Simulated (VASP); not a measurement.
Input of a VASP 6.6.1 run:

Contents of INCAR:

```
SYSTEM = Ga27P26S
PREC     = Accurate       ! precision mode
ENCUT    = 520            ! plane-wave cutoff, eV
EDIFF    = 1E-8           ! SCF threshold, eV
ISMEAR   = -1             ! smearing method
SIGMA    = 0.01           ! smearing width, eV
LREAL    = Auto         
LASPH    = .TRUE.         ! aspherical terms in the spheres
NELM     = 60             ! most SCF steps
ALGO     = Normal         ! electronic algorithm
ISIF     = 2              ! what is computed and relaxed
LWAVE    = .FALSE.        ! write WAVECAR
LCHARG   = .FALSE.        ! write CHGCAR
GGA      = PE             ! functional
LEFG     = .TRUE.       
NELECT   = 486.0        
NBANDS   = 276            ! bands
LUSENCCL = .FALSE.
```

The input KPOINTS:

```
regular mesh
0
G
  2 2 2
  0 0 0
```

File POSCAR:

```
Ga27P26S
1.0
    0.0000000000      8.1757500000      8.1757500000
    8.1757500000      0.0000000000      8.1757500000
    8.1757500000      8.1757500000      0.0000000000
Ga S P
27 1 26
Direct
    0.0000000000      0.0000000000      0.0000000000
    0.0000000000      0.0000000000      0.3333333333
    0.0000000000      0.0000000000      0.6666666667
    0.0000000000      0.3333333333      0.0000000000
    0.0000000000      0.3333333333      0.3333333333
    0.0000000000      0.3333333333      0.6666666667
    0.0000000000      0.6666666667      0.0000000000
    0.0000000000      0.6666666667      0.3333333333
    0.0000000000      0.6666666667      0.6666666667
    0.3333333333      0.0000000000      0.0000000000
    0.3333333333      0.0000000000      0.3333333333
    0.3333333333      0.0000000000      0.6666666667
    0.3333333333      0.3333333333      0.0000000000
    0.3333333333      0.3333333333      0.3333333333
    0.3333333333      0.3333333333      0.6666666667
    0.3333333333      0.6666666667      0.0000000000
    0.3333333333      0.6666666667      0.3333333333
    0.3333333333      0.6666666667      0.6666666667
    0.6666666667      0.0000000000      0.0000000000
    0.6666666667      0.0000000000      0.3333333333
    0.6666666667      0.0000000000      0.6666666667
    0.6666666667      0.3333333333      0.0000000000
    0.6666666667      0.3333333333      0.3333333333
    0.6666666667      0.3333333333      0.6666666667
    0.6666666667      0.6666666667      0.0000000000
    0.6666666667      0.6666666667      0.3333333333
    0.6666666667      0.6666666667      0.6666666667
    0.0833333333      0.0833333333      0.0833333333
    0.0833333333      0.0833333333      0.4166666667
    0.0833333333      0.0833333333      0.7500000000
    0.0833333333      0.4166666667      0.0833333333
    0.0833333333      0.4166666667      0.4166666667
    0.0833333333      0.4166666667      0.7500000000
    0.0833333333      0.7500000000      0.0833333333
    0.0833333333      0.7500000000      0.4166666667
    0.0833333333      0.7500000000      0.7500000000
    0.4166666667      0.0833333333      0.0833333333
    0.4166666667      0.0833333333      0.4166666667
    0.4166666667      0.0833333333      0.7500000000
    0.4166666667      0.4166666667      0.0833333333
    0.4166666667      0.4166666667      0.4166666667
    0.4166666667      0.4166666667      0.7500000000
    0.4166666667      0.7500000000      0.0833333333
    0.4166666667      0.7500000000      0.4166666667
    0.4166666667      0.7500000000      0.7500000000
    0.7500000000      0.0833333333      0.0833333333
    0.7500000000      0.0833333333      0.4166666667
    0.7500000000      0.0833333333      0.7500000000
    0.7500000000      0.4166666667      0.0833333333
    0.7500000000      0.4166666667      0.4166666667
    0.7500000000      0.4166666667      0.7500000000
    0.7500000000      0.7500000000      0.0833333333
    0.7500000000      0.7500000000      0.4166666667
    0.7500000000      0.7500000000      0.7500000000
```

Potentials or basis: VASP PAW PBE potentials, release 64 (Ga_d, S, P).

Run with:

```sh
$ cat potpaw_PBE.64/Ga_d/POTCAR potpaw_PBE.64/S/POTCAR potpaw_PBE.64/P/POTCAR > POTCAR
$ mpirun -np 1 vasp_std > vasp.out
```

(1) Predict the largest force.

## Answers

(1) 0.989 eV/Å.

Caveat: the cell carries a net charge on a neutralising background, which shifts energy and pressure; without QUAD_EFG the Cq values of the log hold for a quadrupole moment of 1 mb, not for the nuclei.

Run time: the VASP run behind this (54 atoms in its input) took 4.2 min of wall time on one NVIDIA H100 GPU, with one MPI rank of AMD EPYC 7R13 (Zen 3). The host and GPU were shared, so the time is rough.
